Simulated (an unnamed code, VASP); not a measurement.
## Two plane-wave programs on Pb

The input INCAR:

```
ALGO = Normal ; EDIFF = 1E-6
EDIFFG = -0.01 ; ENCUT = 600
GGA = CA ; IBRION = 2
ISIF = 3 ; ISMEAR = -1
LASPH = T ; LCHARG = F
LREAL = F ; LWAVE = F
NELM = 60 ; NSW = 80
PREC = Accurate ; SIGMA = 0.1
```

Contents of KPOINTS:

```
k-points
0
Gamma
  4 4 4
```

Contents of POSCAR:

```
Pb
1.0
    6.2372391575      0.0000000000      0.0000000000
    0.0000000000      6.2372391575      0.0000000000
    0.0000000000      0.0000000000      6.2372391575
Pb
8
Direct
    0.0000000000      0.0000000000      0.0000000000
    0.5000000000      0.5000000000      0.5000000000
    0.2500000000      0.0000000000      0.5000000000
    0.7500000000      0.0000000000      0.5000000000
    0.5000000000      0.2500000000      0.0000000000
    0.5000000000      0.7500000000      0.0000000000
    0.0000000000      0.5000000000      0.2500000000
    0.0000000000      0.5000000000      0.7500000000
```

Input for the unnamed code:

```yaml
crystal:
  lattice:
    - [6.2372391575, 0.0, 0.0]
    - [0.0, 6.2372391575, 0.0]
    - [0.0, 0.0, 6.2372391575]
  atoms:
    - { symbol: Pb, position: [0.0, 0.0, 0.0] }
    - { symbol: Pb, position: [0.5, 0.5, 0.5] }
    - { symbol: Pb, position: [0.25, 0.0, 0.5] }
    - { symbol: Pb, position: [0.75, 0.0, 0.5] }
    - { symbol: Pb, position: [0.5, 0.25, 0.0] }
    - { symbol: Pb, position: [0.5, 0.75, 0.0] }
    - { symbol: Pb, position: [0.0, 0.5, 0.25] }
    - { symbol: Pb, position: [0.0, 0.5, 0.75] }
hamiltonian:
  xc: lda
  pseudopotentials:
    kind: paw
    paw:
      Pb: "pseudopotentials/Pb.paw"
basis:
  ecutwfc: 420
  fft_grid_basis: typed
kpoints:
  mp_grid: { grid: [4, 4, 4], shift: [0, 0, 0] }
magnetization:
  spin_polarized: false
scf:
  occupations: { method: fermi_dirac, width: 0.1 }
relax:
  max_steps: 60
  f_tol: 0.01
  cell: {}
```

Alike in both runs: task relaxation of cell and atoms; functional LDA; k mesh 4 × 4 × 4; occupations fermi-dirac, width 0.1 eV; no spin polarisation.

```csv
,VASP,unnamed code
version,VASP 6.6.1,unnamed code
potentials or method,"VASP PAW LDA potentials, release 64 (Pb_d)","plane waves (420 eV) with PAW, scalar-relativistic"
plane-wave cutoff (eV),600,420
valence electrons in the cell,112,112
```

VASP gave:

```
relaxed volume (Å³/atom)                                                      : 29.96
relaxed length of the cell vector where the two differ most in proportion (Å) : 6.212
```

Q: Estimate the unnamed code's values.

A: Relaxed volume (Å³/atom): 29.89; relaxed length of the cell vector where the two differ most in proportion (Å): 6.207.

The unnamed code warns that its potentials were made for another functional, while VASP's fit it. LDA's correlation is that of Perdew and Zunger in VASP and of Perdew and Wang (1992) in the unnamed code.

Neither program's run includes spin-orbit coupling.
